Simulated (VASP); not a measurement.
**Ga2P2N: single point with PBE+D3(BJ)**

The system is Ga2P2N, a slab with vacuum.

```xyz
10
Lattice="3.8541 0.0000 0.0000 0.0000 5.4505 0.0000 0.0000 0.0000 24.6011" Properties=species:S:1:pos:R:3 pbc="T T T"
Ga    1.9270    2.7252    9.0000
Ga    0.0000    0.0000   10.9270
Ga    1.9270    2.7340   12.9477
Ga    0.0000   -0.3415   14.4064
P     0.0000    1.3626    9.0000
P     1.9270    4.0879   10.9270
P     0.0000    1.3874   12.8672
P     1.9270    3.9445   14.9891
N     1.9270    1.2843   17.4957
N     1.9270    1.6701   18.5286
```

| Item | Value |
| --- | --- |
| Program | VASP 6.6.1 |
| Task | single point |
| Functional | PBE |
| Dispersion | D3(BJ) |
| Potentials or basis | VASP PAW PBE potentials, release 64 (Ga_d, P, N) |
| Cutoff | 520 eV |
| k mesh | 7 × 5 × 1 |
| Occupations | gaussian, width 0.05 eV |
| Spin | no spin polarisation |
| Dipole correction | yes |
| Further INCAR settings | ALGO = Normal; EDIFF = 1e-06; NBANDS = 52; NELMDL = -8 |

- Largest force: 1.837 eV/Å
- Band gap on the k mesh: 0.90 eV (least direct gap 1.09 eV)
- Dispersion energy per atom: -0.192 eV

Forces on the atoms (eV/Å):
```
Ga   0.000 -1.168  1.418
Ga   0.000  0.357  0.134
Ga   0.000 -0.002 -0.002
Ga   0.000 -0.002  0.003
P    0.000  0.328 -1.376
P    0.000  0.478 -0.179
P    0.000  0.000  0.003
P    0.000  0.009  0.000
N    0.000 -0.600 -1.599
N    0.000  0.599  1.598
```

Levels at points of the mesh, in eV from the valence-band top:
| k point | band 39 | band 40 | band 41 | band 42 | band 43 | band 44 |
| --- | --- | --- | --- | --- | --- | --- |
| (0.00, 0.00, 0.00) | -0.46 | -0.17 | 0.00 | 1.11 | 1.93 | 2.37 |

Wall time 11 min on 1 thread of Oxide Virtual Turin-like Processor, with other jobs on the host, peak memory 0.62 GiB.

Caveat: the standard files for N, O and F lose accuracy on very short bonds.
